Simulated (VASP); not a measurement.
Input of a VASP 6.6.1 run:

INCAR

```
SYSTEM = MgSe
ALGO = Normal
EDIFF = 1E-6
ENCUT = 600
GGA = PE
GGA_COMPAT = .False.
ISIF = 2
ISMEAR = 0
LASPH = .True.
LCHARG = .False.
LREAL = .False.
LWAVE = .False.
NBANDS = 11
NELM = 120
PREC = Accurate
SIGMA = 0.02
```

File KPOINTS:

```
k-points
0
Gamma
  8 8 8
  0 0 0
```

POSCAR

```
MgSe
1.0
    0.0000000000      2.7537779446      2.7537779446
    2.7537779446      0.0000000000      2.7537779446
    2.7537779446      2.7537779446      0.0000000000
Mg Se
1 1
Direct
    0.5000000000      0.5000000000      0.5000000000
    0.0000000000      0.0000000000      0.0000000000
```

Potentials or basis: VASP PAW PBE potentials, release 64 (Mg, Se).

Run with:

```bash
$ cat potpaw_PBE.64/Mg/POTCAR potpaw_PBE.64/Se/POTCAR > POTCAR
$ mpirun -np 1 vasp_std > vasp.out
```

(1) Predict the band gap on the k mesh.

(2) What does it give for the pressure?

Answers

(1) 1.75 eV, indirect (least direct gap 2.39 eV).

(2) -0.1 GPa.

Time and hardware: the PBE single point behind this (2 atoms in its input) needed 14 s (wall time) on one MPI rank of Intel Xeon 6975P-C (Granite Rapids). The host was shared with other jobs.
